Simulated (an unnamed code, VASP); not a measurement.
**Two plane-wave programs on BO**

```
B O
1.0
     0.00000    3.19906    2.20925
     1.26144    0.00000    2.20925
     1.26144    3.19906    0.00000
B O
1 1
Direct
  0.00022 0.00022 0.99978
  0.66648 0.66648 0.33352
```

Change from the starting cell: species swapped into the BN type (Fmm2, No. 42).

Alike in both runs: task single point; functional PBE; k mesh 8 × 8 × 8; occupations gaussian, width 0.1 eV; collinear spin.

```csv
,VASP,unnamed code
version,VASP 6.6.1,unnamed code
potentials or method,"VASP PAW PBE potentials, release 64 (B, O)","scalar-relativistic, plane waves, PAW"
plane-wave cutoff (eV),520,420
valence electrons in the cell,9,9
```

|  | VASP | unnamed code | unnamed code less VASP |
| --- | --- | --- | --- |
| gap on the k mesh at the Fermi level (eV) | none | none | - |
| pressure (GPa) | 0.0 | 5.2 | +5.26 |
| traceless stress, the component that is largest in VASP (GPa) | -0.50 | -1.30 | -0.800 |
| rms of the force components (eV/Å) | 0.017 | 0.231 | +0.2136 |
| net moment per atom (μB) | 0.00 | 0.39 | +0.388 |
| size of the moment on the site where the two differ most (μB) | 0.00 | 0.16 | +0.160 |

The net moments are unlike, so the other rows may belong to different states. Site moments also hang on the region over which each program counts them. Atom by atom the forces differ by 0.214 eV/Å (rms over components). A gap of «none» marks a metal or a gap that the smearing closes.

The k mesh is coarse, so the values compare programs but aren't converged.

Cost of the runs:

- unnamed code: 21 s of wall time on 1 thread of an Arm Neoverse V2, started by `dft run input.yaml --threads 1 --pin off --max-ram 2048MiB --backend cpu --events-out ev --progress --plain --runs-dir out`.

Each time is that of a single run on a host shared with other jobs, which can slow it. A run may also have computed things that aren't shown. The unnamed code was a development build.
